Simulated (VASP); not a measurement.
A run of VASP 6.6.1:

The input INCAR:

```
ALGO     = Normal         # electronic algorithm
EDIFF    = 1E-6           # SCF threshold, eV
EDIFFG   = -0.03          # ionic threshold
ENCUT    = 520            # plane-wave cutoff, eV
GGA      = PE             # functional
IBRION   = 2              # ionic algorithm
ISIF     = 2              # what is computed and relaxed
ISMEAR   = 0              # smearing method
IVDW     = 12             # dispersion correction
LASPH    = True           # aspherical terms in the spheres
LCHARG   = False          # write CHGCAR
LREAL    = Auto         
LWAVE    = False          # write WAVECAR
NELECT   = 74.0         
NELM     = 80             # most SCF steps
NSW      = 80             # ionic steps
PREC     = Accurate       # precision mode
SIGMA    = 0.02           # smearing width, eV
```

File KPOINTS:

```
k-points
0
Gamma
  2 2 2
```

The input POSCAR:

```
CuSi16
1.0
    0.0000000000      5.4300000000      5.4300000000
    5.4300000000      0.0000000000      5.4300000000
    5.4300000000      5.4300000000      0.0000000000
Si Cu
16 1
Direct
    0.0000000000      0.0000000000      0.0000000000
    0.1250000000      0.1250000000      0.1250000000
    0.0000000000      0.0000000000      0.5000000000
    0.1250000000      0.1250000000      0.6250000000
    0.0000000000      0.5000000000      0.0000000000
    0.1250000000      0.6250000000      0.1250000000
    0.0000000000      0.5000000000      0.5000000000
    0.1250000000      0.6250000000      0.6250000000
    0.5000000000      0.0000000000      0.0000000000
    0.6250000000      0.1250000000      0.1250000000
    0.5000000000      0.0000000000      0.5000000000
    0.6250000000      0.1250000000      0.6250000000
    0.5000000000      0.5000000000      0.0000000000
    0.6250000000      0.6250000000      0.1250000000
    0.5000000000      0.5000000000      0.5000000000
    0.6250000000      0.6250000000      0.6250000000
    0.8165842000      0.3059621000      0.0662276000
```

Potentials or basis: VASP PAW PBE potentials, release 64 (Si, Cu).

Launch:

```bash
$ cat potpaw_PBE.64/Si/POTCAR potpaw_PBE.64/Cu/POTCAR > POTCAR
$ mpirun -np 1 vasp_std > vasp.out
```

Hardware: 1 thread of Oxide Virtual Turin-like Processor, on a shared host.

Q: How long does it take, and how much memory?

A: Wall time 56 min on 1 thread of Oxide Virtual Turin-like Processor (shared host), peak memory 0.54 GiB. Counts: scf iterations 119, k points 8, ion steps 16.
